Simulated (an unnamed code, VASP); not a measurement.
# MnS in VASP and in the unnamed code

Contents of INCAR:

```
SYSTEM = MnS
PREC     = Accurate       ! precision mode
ENCUT    = 600            ! plane-wave cutoff, eV
EDIFF    = 1E-6           ! SCF threshold, eV
ISMEAR   = -1             ! smearing method
SIGMA    = 0.05           ! smearing width, eV
LREAL    = .False.        ! projectors in reciprocal space
LASPH    = .True.         ! aspherical terms in the spheres
NELM     = 150            ! most SCF steps
ALGO     = Normal         ! electronic algorithm
ISIF     = 3              ! what is computed and relaxed
LWAVE    = .False.        ! write WAVECAR
LCHARG   = .False.        ! write CHGCAR
ISPIN    = 2              ! spin polarisation
MAGMOM   = 4 0            ! initial moments
LORBIT   = 11             ! projections on sites
LMAXMIX  = 4              ! l up to which the mixer works
LDAU     = .True.         ! DFT+U
LDAUTYPE = 2            
LDAUL    = 2 -1           ! shell
LDAUU    = 3 0            ! U, eV
LDAUJ    = 0 0          
LDAUPRINT= 1            
GGA      = PS             ! functional
IBRION   = 2              ! ionic algorithm
NSW      = 60             ! ionic steps
EDIFFG   = -0.01          ! ionic threshold
```

File KPOINTS:

```
regular mesh
0
Gamma
  9 9 9
  0 0 0
```

POSCAR

```
MnS
1.0
    0.0000000000      2.4734634191      2.4734634191
    2.4734634191      0.0000000000      2.4734634191
    2.4734634191      2.4734634191      0.0000000000
Mn S
1 1
Direct
    0.0000000000      0.0000000000      0.0000000000
    0.7500000000      0.7500000000      0.7500000000
```

input.yaml

```yaml
crystal:
  lattice:
    - [0.0, 2.4734634191, 2.4734634191]
    - [2.4734634191, 0.0, 2.4734634191]
    - [2.4734634191, 2.4734634191, 0.0]
  atoms:
    - { symbol: Mn, position: [0.0, 0.0, 0.0], spin: 4.0 }
    - { symbol: S, position: [0.75, 0.75, 0.75] }
hamiltonian:
  xc: pbesol
  pseudopotentials: { kind: paw }
  hubbard: { sites: [{ species: Mn, l: d, u_eff: 3.0 }] }
magnetization:
  spin_polarized: true
kpoints:
  mp_grid: { grid: [9, 9, 9] }
scf:
  occupations: { method: fermi_dirac, width: 0.05 }
output:
  forces: true
  stress: true
  eigenvalues: true
relax:
  f_tol: 0.01
  max_steps: 40
  cell: { stress_tol: 0.05 }
```

Alike in both runs: task relaxation of cell and atoms; functional PBEsol; k mesh 9 × 9 × 9; occupations fermi-dirac, width 0.05 eV; collinear spin; Hubbard terms Mn d U = 3.0 eV.

|  | VASP | unnamed code |
| --- | --- | --- |
| version | VASP 6.6.1 | unnamed code |
| potentials or method | VASP PAW PBE potentials, release 64 (Mn_pv, S) | unnamed-code PAW |
| plane-wave cutoff (eV) | 600 | 420 |
| valence electrons in the cell | 19 | 21 |

```csv
,VASP,unnamed code,unnamed code less VASP
"gap on the k mesh at the Fermi level, each at its own relaxed structure (eV)",0.91,1.00,+0.089
net moment per atom (μB),2.50,2.50,0.000
size of the moment on the site where the two differ most (μB),4.53,4.33,-0.198
relaxed volume (Å³/atom),22.42,22.47,+0.049
relaxed length of the cell vector where the two differ most in proportion (Å),3.988,3.991,+0.0029
```

VASP's potentials were made for PBE, not for PBEsol. Site moments also hang on the region over which each program counts them. The programs project onto different local orbitals, so the same U acts differently, and such runs can settle in different states. VASP's potentials hold 19 valence electrons a cell and the unnamed code's 21, so a difference there can come from the potentials and not from the codes.

Noted on VASP's run: the volume moved by over 15 %. Noted on the unnamed code's run: the magnetic or orbital state may not be the lowest; the volume moved by over 15 %; odd divisions of the mesh miss points on the zone boundary, where band edges often lie, so the gap on the mesh can be too wide; the plane-wave basis is chosen anew once the cell has moved, so the energies of steps on either side of that aren't comparable.

Run times:

- unnamed code: 33 s of wall time on 2 threads of an Arm Neoverse V1, started by `dft run input.yaml --threads 2 --pin off --max-ram 5632MiB --backend cpu --events-out ev --progress --plain --runs-dir out`.

Each time is that of a single run on a host shared with other jobs, which can slow it. The unnamed code's time covers its whole relaxation, of 11 steps. The unnamed code was a development build. These times show the scale of the cost.
